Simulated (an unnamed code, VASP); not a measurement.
## Two plane-wave programs on Ti

The input POSCAR:

```
Ti
1.0
   -1.6410000000      1.6410000000      1.5917700000
    1.6410000000     -1.6410000000      1.5917700000
    1.6410000000      1.6410000000     -1.5917700000
Ti
1
Direct
    0.0000000000      0.0000000000      0.0000000000
```

INCAR.step1

```
SYSTEM = Ti
PREC = Accurate ; ENCUT = 520
ISMEAR = 0 ; SIGMA = 0.15
LREAL = .False. ; LASPH = .True.
NELM = 80 ; NBANDS = 12
GGA = PE ; ALGO = Normal
EDIFF = 1E-4 ; LWAVE = .True.
LCHARG = .False.
```

File INCAR.step2:

```
SYSTEM = Ti
PREC = Accurate ; ENCUT = 520
EDIFF = 1E-6 ; ISMEAR = 0
SIGMA = 0.15 ; LREAL = .False.
LASPH = .True. ; NELM = 80
ALGO = Normal ; ISIF = 2
LWAVE = .False. ; LCHARG = .False.
METAGGA = R2SCAN ; LMIXTAU = .True.
NBANDS = 12 ; ISTART = 1
```

KPOINTS

```
regular mesh
0
Gamma
  20 20 20
  0 0 0
```

Input for the unnamed code:

```yaml
crystal:
  lattice:
    - [-1.641, 1.641, 1.59177]
    - [1.641, -1.641, 1.59177]
    - [1.641, 1.641, -1.59177]
  atoms:
    - { symbol: Ti, position: [0.0, 0.0, 0.0] }
basis:
  ecutwfc: 500
kpoints:
  mp_grid: { grid: [20, 20, 20] }
hamiltonian:
  xc: r2scan
scf:
  occupations: { method: gaussian, width: 0.15 }
output:
  forces: true
  stress: true
  eigenvalues: true
```

Change from the starting cell: strain +0.000 along x and y, -0.030 along z, atoms carried along.

Alike in both runs: task single point; functional r2SCAN; k mesh 20 × 20 × 20; occupations gaussian, width 0.15 eV; no spin polarisation.

|  | VASP | unnamed code |
| --- | --- | --- |
| version | VASP 6.6.1 | unnamed code |
| potentials or method | VASP PAW PBE potentials, release 64 (Ti_sv) | scalar-relativistic, plane waves, PAW |
| plane-wave cutoff (eV) | 520 | 500 |
| valence electrons in the cell | 12 | 12 |

```csv
,VASP,unnamed code,unnamed code less VASP
gap on the k mesh at the Fermi level (eV),none,none,-
pressure (GPa),0.8,0.5,-0.30
"traceless stress, the component that is largest in VASP (GPa)",-0.87,-0.86,+0.008
```

VASP's potentials were made for PBE, not for r2SCAN. A gap of «none» marks a metal or a gap that the smearing closes. With one functional, cell and mesh, what is left measures potentials, basis and numerics.

How long it took:

- unnamed code: 11 s of wall time on 1 thread of an AMD EPYC 7R43 (Zen 3), started by `dft run input.yaml --threads 1 --pin off --max-ram 2560MiB --backend cpu --events-out ev --progress --plain --runs-dir out`.

Each time is that of a single run on a shared host, so it is rough. A run may also have computed things that aren't shown. The unnamed code was a development build. These times show the scale of the cost.
